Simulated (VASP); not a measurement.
Here is a VASP 6.6.1 calculation.

The input POSCAR:

```
BN
1.0
    2.5005826042      0.0000000000      0.0000000000
   -1.2502913021      2.1655680595      0.0000000000
    0.0000000000      0.0000000000      6.5236361402
B N
2 2
Direct
    0.3333333333      0.6666666667      0.2500000000
    0.6666666667      0.3333333333      0.7500000000
    0.3333333333      0.6666666667      0.7500000000
    0.6666666667      0.3333333333      0.2500000000
```

Contents of INCAR.step1:

```
SYSTEM = BN
  PREC = Accurate
  ENCUT = 500
  EDIFF = 1E-8
  ISMEAR = 0
  SIGMA = 0.01
  LREAL = .False.
  LASPH = .True.
  NELM = 80
  ALGO = Normal
  LWAVE = .True.
  LCHARG = .False.
  GGA = PS
```

Contents of INCAR.step2:

```
SYSTEM = BN
  PREC = Accurate
  ENCUT = 500
  EDIFF = 1E-8
  ISMEAR = 0
  SIGMA = 0.01
  LREAL = .False.
  LASPH = .True.
  NELM = 1
  ALGO = Exact
  LWAVE = .True.
  LCHARG = .False.
  GGA = PS
  NBANDS = 100
  LOPTICS = .True.
  ISTART = 1
```

Contents of INCAR.step3:

```
SYSTEM = BN
  PREC = Accurate
  ENCUT = 500
  EDIFF = 1E-8
  ISMEAR = 0
  SIGMA = 0.01
  LREAL = .False.
  LASPH = .True.
  ALGO = EVGW0
  LWAVE = .False.
  LCHARG = .False.
  GGA = PS
  NELMGW = 1
  NBANDS = 100
  ENCUTGW = 60.0
  NOMEGA = 48
  PRECFOCK = Fast
  ISTART = 1
  NBANDSGW = 16
```

File KPOINTS:

```
regular mesh
0
Gamma
  6 6 2
  0 0 0
```

Potentials or basis: VASP PAW PBE potentials, release 64 (B_GW, N_GW).

The run is started by

```bash
$ cat potpaw_PBE.64/B_GW/POTCAR potpaw_PBE.64/N_GW/POTCAR > POTCAR
$ cp INCAR.step1 INCAR
$ mpirun -np 1 vasp_std > vasp.out
$ cp INCAR.step2 INCAR
$ mpirun -np 1 vasp_std > vasp.out
$ cp INCAR.step3 INCAR
$ mpirun -np 1 vasp_std > vasp.out
```

Q: Estimate the quasiparticle gap.

A: 5.61 eV.

Q: Predict the least direct quasiparticle gap.

A: 6.05 eV.

Q: Estimate the band gap of the starting levels on the mesh.

A: 4.16 eV.

Caveat: the k points lie up to 0.48 Å⁻¹ apart; bands, screening cutoff and mesh are small and nothing is extrapolated, so the quasiparticle values aren't converged.

Time and hardware: the VASP run behind this (4 atoms in its input) took 2.9 min of wall time on one MPI rank of Intel Xeon Platinum 8488C (Sapphire Rapids). The host was shared, so the time is rough.
